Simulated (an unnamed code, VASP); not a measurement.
## CdI2 in VASP and in the unnamed code

```
Cd I
1.0
     4.24701    0.00000    0.00000
    -2.12350    3.67802    0.00000
     0.00000    0.00000    6.89503
Cd I
1 2
Direct
  0.00000 0.00000 0.00000
  0.33333 0.66667 0.24939
  0.66667 0.33333 0.75061
```

Alike in both runs: task single point; functional HSE06; k mesh 6 × 6 × 2; no spin polarisation.

```csv
,VASP,unnamed code
version,VASP 6.6.1,unnamed code
potentials or method,"VASP PAW PBE potentials, release 64 (Cd, I)","plane waves, PAW"
plane-wave cutoff (eV),400,420
occupations,"gaussian, width 0.01 eV",fixed
valence electrons in the cell,26,54
```

|  | VASP | unnamed code | unnamed code less VASP |
| --- | --- | --- | --- |
| gap on the k mesh at the Fermi level (eV) | 3.34 | 3.34 | -0.001 |
| pressure (GPa) | 0.6 | 0.8 | +0.17 |
| traceless stress, the component that is largest in VASP (GPa) | -0.09 | -0.08 | +0.012 |
| rms of the force components (eV/Å) | 0.030 | 0.037 | +0.0071 |

Atom by atom the forces differ by 0.007 eV/Å (rms over components). VASP's potentials hold 26 valence electrons a cell and the unnamed code's 54, so a difference there can come from the potentials and not from the codes. The unnamed code's warnings: stress exchange threshold loose, stress scf threshold loose.

The k mesh is coarse, so the values compare programs but aren't converged. Neither program's run includes spin-orbit coupling.

Cost of the runs:

- unnamed code: 42 s of wall time on 4 threads of an Arm Neoverse N1, started by `dft run input.yaml --threads 4 --pin off --max-ram 3686MiB --backend cpu --events-out ev --progress --plain --runs-dir out`.

Each run was timed once on a shared host, so it is rough. A run may also have computed things that aren't shown. The unnamed code was a development build. These times show the scale of the cost.
